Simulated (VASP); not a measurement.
Input of a VASP 6.6.1 run:

The input INCAR:

```
SYSTEM = LiTlS2
ALGO = Normal
EDIFF = 1E-7
ENCUT = 520
GGA = PE
ISIF = 2
ISMEAR = -1
LASPH = .True.
LCHARG = .False.
LREAL = .False.
LWAVE = .False.
NBANDS = 22
NELM = 100
PREC = Accurate
SIGMA = 0.02
```

The input KPOINTS:

```
k-points
0
Gamma
  8 8 8
  0 0 0
```

The input POSCAR:

```
LiTlS2
1.0
    1.9318696575      1.1153654667      6.3609136369
   -1.9318696575      1.1153654667      6.3609136369
    0.0000000000     -2.2307309337      6.3609136368
Li Tl S
1 1 2
Direct
    1.0098971633      0.0098971633      0.0098971633
    0.4888361869      0.4888361869      0.4888361869
    0.3643831883      0.3643831883      0.3643831883
    0.8868834615      0.8868834615      0.8868834615
```

Potentials or basis: VASP PAW PBE potentials, release 64 (Li_sv, Tl_d, S).

Command:

```sh
$ cat potpaw_PBE.64/Li_sv/POTCAR potpaw_PBE.64/Tl_d/POTCAR potpaw_PBE.64/S/POTCAR > POTCAR
$ mpirun -np 1 vasp_std > vasp.out
```

Question: Predict the largest force.

Answer: 0.205 eV/Å.

Question: Estimate the band gap on the k mesh.

Answer: 0.46 eV, direct.

Forces on the atoms (eV/Å):
```
Li   0.000  0.000  0.026
Tl   0.000  0.000 -0.001
S    0.000  0.000 -0.205
S    0.000  0.000  0.180
```

Caveat: the cell differs from its parent crystal (strain -4.9%); spin-orbit coupling is left out, which moves the levels of the heavy elements. A k mesh can miss the band edges.

Run time: the PBE single point behind this (4 atoms in its input) took 3.2 min of wall time on one MPI rank of Intel Xeon Platinum 8488C (Sapphire Rapids). The host was shared with other jobs.
